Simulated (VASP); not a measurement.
# PbS2 (Fm-3m) in VASP: settings compared, part 2 of 2

VASP 6.6.1.

### Step 4. Single point, PBE

This run uses another cell than the first one, of 26.00 Å³/atom.

Contents of INCAR:

```
SYSTEM = PbS2
ALGO     = Normal         ! electronic algorithm
EDIFF    = 1E-6           ! SCF threshold, eV
ENCUT    = 500            ! plane-wave cutoff, eV
GGA      = PE             ! functional
GGA_COMPAT= .False.      
ISIF     = 2              ! what is computed and relaxed
ISMEAR   = 0              ! smearing method
LASPH    = .True.         ! aspherical terms in the spheres
LCHARG   = .True.         ! write CHGCAR
LELF     = .True.         ! ELF
LREAL    = .False.        ! projectors in reciprocal space
LVHAR    = .True.       
LWAVE    = .False.        ! write WAVECAR
NBANDS   = 20             ! bands
NELM     = 120            ! most SCF steps
PREC     = Accurate       ! precision mode
SIGMA    = 0.05           ! smearing width, eV
```

Contents of KPOINTS:

```
k-points
0
Gamma
  10 10 10
  0 0 0
```

Contents of POSCAR:

```
PbS2
1.0
    0.0000000000      3.3910162477      3.3910162477
    3.3910162477      0.0000000000      3.3910162477
    3.3910162477      3.3910162477      0.0000000000
Pb S
1 2
Direct
    0.0000000000      0.0000000000      0.0000000000
    0.2500000000      0.2500000000      0.2500000000
    0.7500000000      0.7500000000      0.7500000000
```

Potentials or basis: VASP PAW PBE potentials, release 64 (Pb_d, S).

On the command line:

```bash
$ cat potpaw_PBE.64/Pb_d/POTCAR potpaw_PBE.64/S/POTCAR > POTCAR
$ mpirun -np 1 vasp_std > vasp.out
```

OUTCAR:

```text
SYSTEM = PbS2
   EDIFF = 1E-6
   ENCUT = 500
   GGA = PE
   ISIF = 2
   ISMEAR = 0
   LASPH = .True.
   LREAL = .False.
   NELM = 120
   PREC = Accurate

 ion  position               nearest neighbor table
   1  0.000  0.000  0.000-   2 2.94   3 2.94   3 2.94   3 2.94   3 2.94   2 2.94   2 2.94   2 2.94

   2  0.250  0.250  0.250-   1 2.94   1 2.94   1 2.94   1 2.94
   3  0.750  0.750  0.750-   1 2.94   1 2.94   1 2.94   1 2.94

  LATTYP: Found a face centered cubic cell.
 ALAT       =     6.7820324954

  Lattice vectors:

 A1 = (   0.0000000000,   3.3910162477,   3.3910162477)
 A2 = (   3.3910162477,   0.0000000000,   3.3910162477)
 A3 = (   3.3910162477,   3.3910162477,   0.0000000000)

Analysis of symmetry for initial positions (statically):
=====================================================================
 Subroutine PRICEL returns:
 Original cell was already a primitive cell.

 Routine SETGRP: Setting up the symmetry group for a
 face centered cubic supercell.

 Subroutine GETGRP returns: Found 48 space group operations
 (whereof 48 operations were pure point group operations)
 out of a pool of 48 trial point group operations.

The static configuration has the point symmetry O_h .

Analysis of symmetry for dynamics (positions and initial velocities):
=====================================================================
 Subroutine PRICEL returns:
 Original cell was already a primitive cell.

 Routine SETGRP: Setting up the symmetry group for a
 face centered cubic supercell.

 Subroutine GETGRP returns: Found 48 space group operations
 (whereof 48 operations were pure point group operations)
 out of a pool of 48 trial point group operations.

The dynamic configuration has the point symmetry O_h .

 Subroutine INISYM returns: Found 48 space group operations
 (whereof 48 operations are pure point group operations),
 and found     1 'primitive' translations

----------------------------------------------------------------------------------------

                                     Primitive cell

  volume of cell :      77.9865

  direct lattice vectors                    reciprocal lattice vectors
     0.000000000  3.391016248  3.391016248    -0.147448424  0.147448424  0.147448424
     3.391016248  0.000000000  3.391016248     0.147448424 -0.147448424  0.147448424
     3.391016248  3.391016248  0.000000000     0.147448424  0.147448424 -0.147448424

  length of vectors
     4.795621168  4.795621168  4.795621168     0.255388161  0.255388161  0.255388161

  position of ions in fractional coordinates (direct lattice)
     0.000000000  0.000000000  0.000000000
     0.250000000  0.250000000  0.250000000
     0.750000000  0.750000000  0.750000000

  ion indices of the primitive-cell ions
   primitive index   ion index
                 1           1
                 2           2
                 3           3

----------------------------------------------------------------------------------------

 KPOINTS: k-points

Automatic generation of k-mesh.
 Grid dimensions read from file:
 generate k-points for:   10   10   10

 Generating k-lattice:

  Cartesian coordinates                     Fractional coordinates (reciprocal lattice)
    -0.014744842  0.014744842  0.014744842     0.100000000  0.000000000  0.000000000
     0.014744842 -0.014744842  0.014744842     0.000000000  0.100000000  0.000000000
     0.014744842  0.014744842 -0.014744842     0.000000000  0.000000000  0.100000000

  Length of vectors
     0.025538816  0.025538816  0.025538816

  Shift w.r.t. Gamma in fractional coordinates (k-lattice)
     0.000000000  0.000000000  0.000000000

 Subroutine IBZKPT returns following result:
 ===========================================

 Found     47 irreducible k-points:

 Following reciprocal coordinates:
            Coordinates               Weight
  0.000000  0.000000  0.000000      1.000000
  0.100000  0.000000  0.000000      8.000000
  0.200000  0.000000  0.000000      8.000000
  0.300000  0.000000  0.000000      8.000000
  0.400000  0.000000  0.000000      8.000000
  0.500000  0.000000  0.000000      4.000000
[... 16 lines left out ...]
  0.300000  0.300000  0.000000      6.000000
  0.400000  0.300000  0.000000     24.000000
 [... further k-points ...]
   k-points           NKPTS =     47   k-points in BZ     NKDIM =     47   number of bands    NBANDS=     20
   number of dos      NEDOS =    301   number of ions     NIONS =      3
   total plane-waves  NPLWV =  46656
   dimension x,y,z NGX =    36 NGY =   36 NGZ =   36
   dimension x,y,z NGXF=    72 NGYF=   72 NGZF=   72
   ions per type =               1   2
   NGX,Y,Z   is equivalent  to a cutoff of  12.48, 12.48, 12.48 a.u.
   NGXF,Y,Z  is equivalent  to a cutoff of  24.96, 24.96, 24.96 a.u.
 SYSTEM =  PbS2
   PREC   = accura    normal or accurate (medium, high low for compatibility)
   ISTART =      0    job   : 0-new  1-cont  2-samecut
   ICHARG =      2    charge: 1-file 2-atom 10-const
   ISPIN  =      1    spin polarized calculation?
   LNONCOLLINEAR =      F non collinear calculations
   LSORBIT =      F    spin-orbit coupling
   LASPH  =      T    aspherical Exc in radial PAW
   ENCUT  =  500.0 eV  36.75 Ry    6.06 a.u.   8.74  8.74  8.74*2*pi/ulx,y,z
   NELM   =    120;   NELMIN=  2; NELMDL= -5     # of ELM steps
   EDIFF  = 0.1E-05   stopping-criterion for ELM
   LREAL  =      F    real-space projection
   EDIFFG = 0.1E-04   stopping-criterion for IOM
   NSW    =      0    number of steps for IOM
   IBRION =     -1    ionic relax: 0-MD 1-quasi-New 2-CG
   NFREE  =      0    steps in history (QN), initial steepest desc. (CG)
   ISIF   =      2    stress and relaxation
   ISYM   =      2    0-nonsym 1-usesym 2-fastsym
   POTIM  = 0.5000    time-step for ionic-motion
   TEBEG  =    0.0;   TEEND  =   0.0 temperature during run
   PSTRESS=    0.0 pullay stress
   NELECT =      26.0000    total number of electrons
   NUPDOWN=      -1.0000    fix difference up-down
   EMIN   =  10.00;   EMAX   =-10.00  energy-range for DOS
   EFERMI =   0.00;   METHOD = LEGACY
   ISMEAR =     0;   SIGMA  =   0.05  broadening in eV -4-tet -1-fermi 0-gaus
   EFERMI_NEDOS =   21; number of points for ismear=-14 and -15
   IALGO  =     38    algorithm
   IMIX   =      4    mixing-type and parameters
     AMIX     =   0.40;   BMIX     =  1.00
     AMIX_MAG =   1.60;   BMIX_MAG =  1.00
  volume/ion in A,a.u.               =      26.00       175.43
  Fermi-wavevector in a.u.,A,eV,Ry     =   1.135166  2.145153 17.532495  1.288602
  Thomas-Fermi vector in A             =   2.271871
   LORBIT       =      0    0 simple, 1 ext, 2 COOP (PROOUT), +10 PAW based schemes
   GGA     = PE    functional components
   LHFCALC =     F    Hartree Fock is set to
   AEXX    =    0.0000 exact exchange contribution
   IVDW    =     0    specifies the selected vdW correction
   LEPSILON=     F    determine dielectric tensor
   LRPA    =     F    only Hartree local field effects (RPA)
 non-spin polarized calculation
 Gauss-broadening in eV      SIGMA  =   0.05
  energy-cutoff  :      500.00
  volume of cell :       77.99
 maximum number of plane-waves:      2006
   NGX = 17   NGY = 17   NGZ = 17

 number of electron      26.0000006 magnetization

 Free energy of the ion-electron system (eV)
  ---------------------------------------------------
  ext. energy  EPLUGINS =         0.00000000
  ---------------------------------------------------
  free energy    TOTEN  =       -10.91772134 eV

  energy without entropy =      -10.91239748  energy(sigma->0) =      -10.91505941

 E-fermi :   3.8614     XC(G=0):  -9.2481

 val. band max:        3.8292621857   @ k =  -0.4000   0.4000   0.2000
 cond. band min:       3.8740865483   @ k =   0.5000   0.3000   0.1000
 fundamental gap:      0.0448243626
 Fermi energy:         3.8614105760

 k-point     1 :       0.0000    0.0000    0.0000
  band No.  band energies     occupation
      1     -12.2168      2.00000
      2     -12.2168      2.00000
      3     -12.2168      2.00000
      4     -12.1701      2.00000
      5     -12.1701      2.00000
      6      -9.3033      2.00000
[... 12 lines left out ...]
     19      11.0210      0.00000
[... 513 lines left out ...]
      4     -12.1762      2.00000
      5     -12.1636      2.00000
      6      -8.3709      2.00000
[... 12 lines left out ...]
     19      11.9162      0.00000
     20      14.0776      0.00000

 [... further k-points ...]

------------------------ aborting loop because EDIFF is reached ----------------------------------------

  FORCE on cell =-STRESS in cart. coord.  units (eV):
  Direction    XX          YY          ZZ          XY          YZ          ZX
  --------------------------------------------------------------------------------------
  -------------------------------------------------------------------------------------
  Total       -0.0015783     -0.0015783     -0.0015783     -0.0000000     -0.0000000      0.0000000
  in kB       -0.0324241     -0.0324241     -0.0324241     -0.0000000     -0.0000000      0.0000000
  external PRESSURE =      -0.0324241 kB  Pullay stress =       0.0000000 kB

 VOLUME and BASIS-vectors are now :
 -----------------------------------------------------------------------------
  energy-cutoff  :      500.00
  volume of cell :       77.99
      direct lattice vectors                 reciprocal lattice vectors
     0.000000000  3.391016248  3.391016248    -0.147448424  0.147448424  0.147448424
     3.391016248  0.000000000  3.391016248     0.147448424 -0.147448424  0.147448424
     3.391016248  3.391016248  0.000000000     0.147448424  0.147448424 -0.147448424

 POSITION                                       TOTAL-FORCE (eV/Angst)
 -----------------------------------------------------------------------------------
      0.00000      0.00000      0.00000        -0.000000      0.000000      0.000000
      1.69551      1.69551      1.69551         0.000000     -0.000000      0.000000
      5.08652      5.08652      5.08652        -0.000000      0.000000     -0.000000
 -----------------------------------------------------------------------------------
    total drift:                               -0.000000      0.000000      0.000000

  FREE ENERGIE OF THE ION-ELECTRON SYSTEM (eV)
  ---------------------------------------------------
  free  energy   TOTEN  =       -10.9177213391 eV

  energy  without entropy=      -10.9123974832  energy(sigma->0) =      -10.91505941
```

Wall time 1.9 min (1 thread of Intel Xeon 8259CL, shared host); peak memory 0.24 GiB.

What came out:

```
Free energy            : -10.9177 eV
Pressure               : 0.0 GPa
Band gap on the k mesh : zero (bands 13 and 14 overlap by 1.26 eV)
```

Caveat: spin-orbit coupling is left out, which moves the levels of the heavy elements.

### Step 5. Single point, PBE

This run uses another cell than the first one, of 26.00 Å³/atom.

Contents of INCAR:

```
ALGO = Normal ; EDIFF = 1E-6
ENCUT = 500 ; GGA = PE
GGA_COMPAT = False ; ISIF = 2
ISMEAR = -4 ; LASPH = True
LCHARG = False ; LREAL = False
LWAVE = False ; NBANDS = 20
NELM = 120 ; PREC = Accurate
SIGMA = 0.1
```

Contents of KPOINTS:

```
k-points
0
Gamma
  10 10 10
```

POSCAR is that of step 4.

On the command line:

```bash
$ cat potpaw_PBE.64/Pb_d/POTCAR potpaw_PBE.64/S/POTCAR > POTCAR
$ mpirun -np 1 vasp_std > vasp.out
```

Wall time 89 s (1 thread of Intel Xeon 8259CL, shared host); peak memory 0.23 GiB.

The run converged. Its results:

| Item | Value |
| --- | --- |
| Free energy | -10.8889 eV |
| Pressure | 0.2 GPa |
| Band gap on the k mesh | zero (bands 13 and 14 overlap by 1.26 eV) |

Levels at points of the mesh, in eV from the Fermi level:
```
           k point  band 9  band 10  band 11  band 12  band 13  band 14  band 15  band 16  band 17  band 18
(0.00, 0.00, 0.00)   -2.11    -2.11    -2.11    -0.98    -0.98    -0.98     2.84     2.84     2.84     7.17
(0.50, 0.00, 0.00)   -2.48    -2.48    -2.37    -1.45    -1.45     0.70     4.85     4.85     5.96     7.78
(0.50, 0.50, 0.00)   -3.79    -3.79    -0.97     0.21     0.21     0.45     3.60     6.25     6.25     6.99
```

Caveat: spin-orbit coupling is left out, which moves the levels of the heavy elements; tetrahedron occupations give inexact forces and stress in metals.

### Step 6. Single point, PBEsol

This run uses another cell than the first one, of 26.00 Å³/atom.

Contents of INCAR:

```
ALGO = Normal ; EDIFF = 1E-6
ENCUT = 500 ; GGA = PS
GGA_COMPAT = False ; ISIF = 2
ISMEAR = 0 ; LASPH = True
LCHARG = False ; LREAL = False
LWAVE = False ; NBANDS = 20
NELM = 120 ; PREC = Accurate
SIGMA = 0.05
```

KPOINTS is that of step 5.

POSCAR is that of step 5.

Potentials or basis: VASP PAW PBE potentials, release 64 (Pb_d, S).

On the command line:

```bash
$ cat potpaw_PBE.64/Pb_d/POTCAR potpaw_PBE.64/S/POTCAR > POTCAR
$ mpirun -np 1 vasp_std > vasp.out
```

Run time: 1.8 min. Hardware: 1 thread of Intel Xeon 8259CL, shared host; peak memory 0.24 GiB.

It converged, with:

| Property | Result |
| --- | --- |
| Free energy | -11.9191 eV |
| Pressure | -2.8 GPa |
| Band gap on the k mesh | zero (bands 13 and 14 overlap by 1.29 eV) |

Levels at points of the mesh, in eV from the Fermi level:
```tsv
k point	band 11	band 12	band 13	band 14	band 15	band 16
(0.00, 0.00, 0.00)	-2.13	-1.01	-1.01	-1.01	2.74	2.74
(0.50, 0.00, 0.00)	-2.41	-1.48	-1.48	0.70	4.77	4.77
(0.50, 0.50, 0.00)	-1.03	0.22	0.22	0.46	3.48	6.18
```

Caveat: the PAW data sets were made with another functional, which shifts forces and pressure a little; spin-orbit coupling is left out, which moves the levels of the heavy elements.

### Step 7. Summary

```csv
level,cell,smearing,gap on the mesh (eV),pressure (GPa)
PBE,"a = 4.766 Å, angles 60.0°, 3 atoms",gaussian 0.05 eV,none,0.8
PBE,"a = 4.796 Å, angles 60.0°, 3 atoms",gaussian 0.05 eV,none,0.0
PBE,"a = 4.796 Å, angles 60.0°, 3 atoms",tetrahedron,none,0.2
PBEsol,"a = 4.796 Å, angles 60.0°, 3 atoms",gaussian 0.05 eV,none,-2.8
```

Alike in all rows: task single point; potentials or basis VASP PAW PBE potentials, release 64 (Pb_d, S); no spin polarisation; k mesh 10 × 10 × 10; cutoff (eV) 500.

Caveats: spin-orbit coupling is left out, which moves the levels of the heavy elements; tetrahedron occupations give inexact forces and stress in metals (at least some runs); the PAW data sets were made with another functional, which shifts forces and pressure a little (at least some runs).

Total energies depend on the potentials used, so only differences within one code and one set of settings carry meaning.

The gap in the log of VASP goes by the Fermi energy; the results here count the filled bands.